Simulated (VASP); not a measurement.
Here is a VASP 6.6.1 calculation.

The input INCAR:

```
SYSTEM = SnO2
ALGO = Normal ; EDIFF = 1E-6
ENCUT = 520 ; GGA = PE
ISIF = 2 ; ISMEAR = 0
LASPH = .TRUE. ; LCHARG = .TRUE.
LELF = .TRUE. ; LREAL = .FALSE.
LVHAR = .TRUE. ; LWAVE = .FALSE.
NBANDS = 35 ; NELM = 100
PREC = Accurate ; SIGMA = 0.05
```

File KPOINTS:

```
k-points
0
G
  6 6 8
  0 0 0
```

File POSCAR:

```
SnO2
1.0
    4.7774634334      0.0000000000      0.0000000000
    0.0000000000      4.7774769549      0.0000000000
    0.0000000000      0.0000000000      3.3064824423
Sn O
2 4
Direct
    0.5000000000      0.5000000000      0.5000000000
    0.0000000000      0.0000000000      0.0000000000
    0.3431888489      0.3432467413      0.0000000000
    0.8431888489      0.1567532587      0.5000000000
    0.1568111511      0.8432467413      0.5000000000
    0.6568111511      0.6567532587      0.0000000000
```

Potentials or basis: VASP PAW PBE potentials, release 64 (Sn_d, O).

Launch:

```sh
$ cat potpaw_PBE.64/Sn_d/POTCAR potpaw_PBE.64/O/POTCAR > POTCAR
$ mpirun -np 1 vasp_std > vasp.out
```

Predict the pressure.

19.3 GPa.

What does it give for the largest force?

6.793 eV/Å.

What does it give for the band gap on the k mesh?

0.70 eV (least direct gap 0.87 eV).

Forces on the atoms (eV/Å):
```
Sn   0.000  0.000  0.000
Sn   0.000  0.000  0.000
O   -4.804 -4.803  0.000
O   -4.804  4.803  0.000
O    4.804 -4.803  0.000
O    4.804  4.803  0.000
```

Caveat: the stress differs along the axes, from 17 to 24 GPa; semilocal functionals underestimate gaps, and a narrow one can read as zero; spin-orbit coupling is left out, which moves the levels of the heavy elements; forces of over 1 eV/Å act on the atoms, so gaps and moduli don't describe the material at rest. A k mesh can miss the band edges.

The PBE single point behind this (6 atoms in its input) took 66 s of wall time on one MPI rank of Intel Xeon 6975P-C (Granite Rapids). The host was shared with other jobs, which can slow a run.
